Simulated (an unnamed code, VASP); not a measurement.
## Al2Zn: VASP beside the unnamed code

```
CELL_PARAMETERS angstrom
2.77695 0.00000 0.00000
-1.38847 2.40491 0.00000
0.00000 0.00000 6.24814
ATOMIC_POSITIONS crystal
Al 0.33333 0.66667 0.32822
Al 0.66667 0.33333 0.67178
Zn 0.00000 0.00000 0.00000
```

Alike in both runs: task single point; functional LDA; k mesh 18 × 18 × 8; occupations gaussian, width 0.15 eV; no spin polarisation.

|  | VASP | unnamed code |
| --- | --- | --- |
| version | VASP 6.6.1 | unnamed code |
| potentials or method | VASP PAW LDA potentials, release 64 (Al, Zn) | scalar-relativistic, plane waves, PAW |
| plane-wave cutoff (eV) | 520 | 520 |
| valence electrons in the cell | 18 | 18 |

|  | VASP | unnamed code | unnamed code less VASP |
| --- | --- | --- | --- |
| gap on the k mesh at the Fermi level (eV) | none | none | - |
| pressure (GPa) | 9.9 | 9.6 | -0.32 |
| traceless stress, the component that is largest in VASP (GPa) | 2.74 | 2.66 | -0.077 |
| rms of the force components (eV/Å) | 0.004 | 0.001 | -0.0032 |

LDA's correlation is that of Perdew and Zunger in VASP and of Perdew and Wang (1992) in the unnamed code. Atom by atom the forces differ by 0.006 eV/Å (rms over components). A gap of «none» marks a metal or a gap that the smearing closes.

How long it took:

|  | VASP | unnamed code |
| --- | --- | --- |
| wall time | not given | 19 s |
| run on | 1 core | 1 thread |
| processor | AMD EPYC 9R45 (Zen 5) | Arm Neoverse N1 |
| launch command | `mpirun -np 1 vasp_std > vasp.out` | `dft run input.yaml --threads 1 --pin off --max-ram 2048MiB --backend cpu --events-out ev --progress --plain --runs-dir out` |

Each run was timed once on a shared host, so it is rough. A run may also have computed things that aren't shown. The unnamed code was a development build. These times show the scale of the cost.
